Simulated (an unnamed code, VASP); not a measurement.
# Be: VASP beside the unnamed code

```
Be
1.0
     2.36849    0.00000    0.00000
    -1.18424    2.05117    0.00000
     0.00000    0.00000    3.70893
Be
2
Direct
  0.33333 0.66667 0.25000
  0.66667 0.33333 0.75000
```

Change from the starting cell: strain +0.030 along x and y, +0.030 along z, atoms carried along.

Alike in both runs: task single point; functional PBEsol; k mesh 24 × 24 × 14; occupations gaussian, width 0.15 eV; no spin polarisation.

|  | VASP | unnamed code |
| --- | --- | --- |
| version | VASP 6.6.1 | unnamed code |
| potentials or method | VASP PAW PBE potentials, release 64 (Be) | scalar-relativistic, plane waves, PAW |
| plane-wave cutoff (eV) | 520 | 420 |
| valence electrons in the cell | 4 | 4 |

|  | VASP | unnamed code | unnamed code less VASP |
| --- | --- | --- | --- |
| gap on the k mesh at the Fermi level (eV) | none | none | - |
| pressure (GPa) | -13.4 | -13.7 | -0.25 |
| traceless stress, the component that is largest in VASP (GPa) | -0.24 | -0.29 | -0.040 |

VASP's potentials were made for PBE, not for PBEsol. A gap of «none» marks a metal or a gap that the smearing closes. The functional is the same, so the differences come from potentials, cutoffs and numerics.

Time and hardware:

- unnamed code: 3.7 s of wall time on 1 thread of an Arm Neoverse V1, started by `dft run input.yaml --threads 1 --pin off --max-ram 2560MiB --backend cpu --events-out ev --progress --plain --runs-dir out`.

Each time is that of a single run on a host shared with other jobs, which can slow it. A run may also have computed things that aren't shown. The unnamed code was a development build.
